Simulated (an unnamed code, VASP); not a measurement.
BiB2Sb: VASP beside the unnamed code

POSCAR

```
BiB2Sb
1.0
    3.7157698254      0.0000000000      0.0000000000
    0.0000000000      3.7157698254      0.0000000000
    0.0000000000      0.0000000000      5.2550480740
Sb B Bi
1 2 1
Direct
    0.0000000000      0.0000000000      0.0000000000
    0.0000000000      0.5000000000      0.7618180394
    0.5000000000      0.0000000000      0.2381819606
    0.5000000000      0.5000000000      0.5000000000
```

The input INCAR.step1:

```
PREC = Accurate
ENCUT = 520
ISMEAR = 0
SIGMA = 0.01
LREAL = F
LASPH = T
NELM = 60
NBANDS = 21
GGA = PE
ALGO = Normal
EDIFF = 1E-4
LWAVE = T
LCHARG = F
```

INCAR.step2

```
PREC = Accurate
ENCUT = 520
EDIFF = 1E-6
ISMEAR = 0
SIGMA = 0.01
LREAL = F
LASPH = T
NELM = 60
ALGO = Normal
ISIF = 2
LWAVE = F
LCHARG = F
METAGGA = R2SCAN
LMIXTAU = T
NBANDS = 21
ISTART = 1
```

File KPOINTS:

```
Automatic mesh
0
Gamma
  6 6 4
```

Input for the unnamed code:

```yaml
crystal:
  lattice:
    - [3.7157698254, 0.0, 0.0]
    - [0.0, 3.7157698254, 0.0]
    - [0.0, 0.0, 5.255048074]
  atoms:
    - { symbol: Sb, position: [0.0, 0.0, 0.0] }
    - { symbol: B, position: [0.0, 0.5, 0.7618180394] }
    - { symbol: Bi, position: [0.5, 0.5, 0.5] }
    - { symbol: B, position: [0.5, 0.0, 0.2381819606] }
kpoints:
  mp_grid: { grid: [6, 6, 4] }
hamiltonian:
  xc: r2scan
scf:
  occupations: { method: fixed }
  n_extra_bands: 5
output:
  forces: true
  stress: true
  eigenvalues: true
```

Alike in both runs: task single point; functional r2SCAN; k mesh 6 × 6 × 4; no spin polarisation.

```csv
,VASP,unnamed code
version,VASP 6.6.1,unnamed code
potentials or method,"VASP PAW PBE potentials, release 64 (Sb, B, Bi_d)","plane waves, PAW"
plane-wave cutoff (eV),520,500
occupations,"gaussian, width 0.01 eV",fixed
valence electrons in the cell,26,36
```

```tsv
	VASP	unnamed code	unnamed code less VASP
gap on the k mesh at the Fermi level (eV)	0.72	0.72	-0.001
pressure (GPa)	6.8	6.6	-0.27
rms of the force components (eV/Å)	0.029	0.002	-0.0264
```

VASP's potentials were made for PBE, not for r2SCAN. VASP's potentials hold 26 valence electrons a cell and the unnamed code's 36, so a difference there can come from the potentials and not from the codes.

Spin-orbit coupling is off throughout.

Run times:

- unnamed code: 6.7 s of wall time on 2 threads of an Arm Neoverse V1, started by `dft run input.yaml --threads 2 --pin off --max-ram 2764MiB --backend cpu --events-out ev --progress --plain --runs-dir out`.

Each run was timed once on a shared host, so it is rough. A time includes anything else that the run computed. The unnamed code was a development build.
